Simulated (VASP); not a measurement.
A run of VASP 6.6.1:

Contents of INCAR:

```
  PREC = Accurate
  ENCUT = 520
  EDIFF = 1E-7
  ISMEAR = -1
  SIGMA = 0.05
  LREAL = F
  LASPH = T
  NELM = 80
  ALGO = Normal
  ISIF = 2
  LWAVE = F
  LCHARG = F
  LDIPOL = T
  IDIPOL = 3
  DIPOL = 0.5 0.5 0.500
  GGA = RE
  IBRION = 2
  NSW = 60
  EDIFFG = -0.02
```

File KPOINTS:

```
Automatic mesh
0
Gamma
  9 9 1
```

File POSCAR:

```
AlRu
1.0
    2.9916000000      0.0000000000      0.0000000000
    0.0000000000      2.9916000000      0.0000000000
    0.0000000000      0.0000000000     25.4706000000
Ru Al
4 4
Selective dynamics
Direct
    0.5000000000      0.5000000000      0.2944571388  F F F
    0.5000000000      0.5000000000      0.4119102024  F F F
    0.5000000000      0.5000000000      0.5293632659  T T T
    0.5000000000      0.5000000000      0.6468163294  T T T
    0.0000000000      0.0000000000      0.3531836706  F F F
    0.0000000000      0.0000000000      0.4706367341  F F F
    0.0000000000      0.0000000000      0.5880897976  T T T
    0.0000000000      0.0000000000      0.7055428612  T T T
```

Potentials or basis: VASP PAW PBE potentials, release 64 (Ru_pv, Al).

The run is started by

```bash
$ cat potpaw_PBE.64/Ru_pv/POTCAR potpaw_PBE.64/Al/POTCAR > POTCAR
$ mpirun -np 1 vasp_std > vasp.out
```

Hardware: 1 thread of Intel(R) Xeon(R) Platinum 8559C (Emerald Rapids), on a shared host.

Question: Estimate the wall time of this run.

Answer: Run time: 17 min on 1 thread of Intel(R) Xeon(R) Platinum 8559C (Emerald Rapids), with other jobs on the host, peak memory 0.39 GiB. Counts: scf iterations 157, k points 15, ion steps 7.
